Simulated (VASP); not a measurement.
Write the native input for VASP 6.6.1 that does the following.

```yaml
Task: single point
Functional: PBE
Potentials_or_basis: VASP PAW PBE potentials, release 64 (Zr_sv, W_sv)
Cutoff: 500 eV
k_mesh: 4 × 4 × 4
Occupations: gaussian, width 0.1 eV
Spin: no spin polarisation
Dipole_correction: no
Further_INCAR_settings: ALGO = Normal; EDIFF = 1e-06; NBANDS = 33
```

The structure of Zr3W lies in POSCAR:

```
Zr3W
1.0
    0.0000000000      3.4484230160      3.4484230160
    3.4484230160      0.0000000000      3.4484230160
    3.4484230160      3.4484230160      0.0000000000
Zr W
3 1
Direct
    0.2500000000      0.2500000000      0.2500000000
    0.7500000000      0.7500000000      0.7500000000
    0.5000000000      0.5000000000      0.5000000000
    0.0000000000      0.0000000000      0.0000000000
```

The cell was generated, and may not be a known phase.

The input as run:

INCAR

```
ALGO = Normal ; EDIFF = 1E-6
ENCUT = 500 ; GGA = PE
GGA_COMPAT = False ; ISIF = 2
ISMEAR = 0 ; LASPH = True
LCHARG = False ; LREAL = False
LWAVE = False ; NBANDS = 33
NELM = 120 ; PREC = Accurate
SIGMA = 0.1
```

KPOINTS

```
k-points
0
Gamma
  4 4 4
```

Potentials or basis: VASP PAW PBE potentials, release 64 (Zr_sv, W_sv).

The run is started by

```sh
$ cat potpaw_PBE.64/Zr_sv/POTCAR potpaw_PBE.64/W_sv/POTCAR > POTCAR
$ mpirun -np 1 vasp_std > vasp.out
```

Results of the run:

The pressure is -1.1 GPa and the band gap on the k mesh is zero (bands 25 and 26 overlap by 1.61 eV).

Caveat: the k points lie up to 0.39 Å⁻¹ apart, too coarse for converged energies and pressures of a metal; spin-orbit coupling is left out, which moves the levels of the heavy elements.

Wall time 49 s on 1 thread of Intel(R) Xeon(R) Processor (Emerald Rapids), with other jobs on the host, peak memory 0.2 GiB.
